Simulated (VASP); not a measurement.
TePb (rock salt type):

```
Pb Te
1.0
     0.00000    3.28500    3.28500
     3.28500    0.00000    3.28500
     3.28500    3.28500    0.00000
Pb Te
1 1
Direct
  0.00000 0.00000 0.00000
  0.50000 0.50000 0.50000
```

Base run:

- Program: VASP 6.6.1
- Functional: PBE
- Potentials or basis: VASP PAW PBE potentials, release 64 (Pb_d, Te)
- Cutoff: 520 eV
- k mesh: 6 × 6 × 6
- Occupations: fermi-dirac, width 0.02 eV
- Spin: no spin polarisation

Its results: band gap on the k mesh 0.83 eV; pressure 0.0 GPa.

Problem. The run is repeated on the same cell with these changes: functional from PBE to r2SCAN. What comes out?

Solution. Band gap on the k mesh 1.12 eV; pressure -0.7 GPa.

Caveats: spin-orbit coupling is left out, which moves the levels of the heavy elements; the PAW data sets were made with another functional, which shifts forces and pressure a little (at least some runs).

A k mesh can miss the band edges.

Wall-clock times with 2 atoms in the input: PBE single point, 20 s; r2SCAN single point, 68 s. They ran on one MPI rank of Intel Xeon Platinum 8488C (Sapphire Rapids). Launch command: `mpirun -np 1 vasp_std > vasp.out`. Each time covers all that its run computed. The hosts were shared with other jobs.
